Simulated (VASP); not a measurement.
Na3LaO3: single point with PBE

Crystal: Na3LaO3.

```
CELL_PARAMETERS angstrom
3.87429 -3.69614 -0.07454
3.87429 3.69614 -0.07454
-3.77082 0.00000 5.39026
ATOMIC_POSITIONS crystal
Na 0.64441 0.64441 0.11087
Na 0.74243 0.32948 0.50799
Na 0.32948 0.74243 0.50799
La 0.05550 0.05550 0.03797
O 0.40352 0.93912 0.29214
O 0.93912 0.40352 0.29214
O 0.71140 0.71140 0.82300
```

The cell was generated, and may not be a known phase.

* Program: VASP 6.6.1
* Task: single point
* Functional: PBE
* Potentials or basis: VASP PAW PBE potentials, release 64 (Na_pv, La, O)
* Cutoff: 600 eV
* k mesh: 3 × 3 × 3
* Occupations: gaussian, width 0.15 eV
* Spin: no spin polarisation

```
Pressure               : 0.2 GPa
Largest force          : 0.067 eV/Å
Band gap on the k mesh : 1.65 eV (least direct gap 1.69 eV)
```

Forces in eV/Å, atoms in the order of the input:
```
Na  -0.021  0.000 -0.006
Na  -0.005 -0.005  0.033
Na  -0.005  0.005  0.033
La   0.004  0.000 -0.002
O   -0.006  0.052 -0.042
O   -0.006 -0.052 -0.042
O    0.038  0.000  0.025
```

Stress tensor (GPa, compression positive):
```
 0.19  0.00 -0.05
 0.00  0.23  0.00
-0.05  0.00  0.31
```

Levels at points of the mesh, in eV from the valence-band top:
| k point | band 21 | band 22 | band 23 | band 24 | band 25 | band 26 | band 27 | band 28 | band 29 | band 30 |
| --- | --- | --- | --- | --- | --- | --- | --- | --- | --- | --- |
| (0.00, 0.00, 0.00) | -0.81 | -0.58 | -0.34 | -0.15 | -0.04 | 1.65 | 4.50 | 4.88 | 4.94 | 5.10 |

It took 2.4 min on 1 thread of Intel(R) Xeon(R) Processor (Emerald Rapids), on a shared host, peak memory 0.37 GiB.

Caveat: the k points lie up to 0.44 Å⁻¹ apart; spin-orbit coupling is left out, which moves the levels of the heavy elements. A k mesh can miss the band edges.
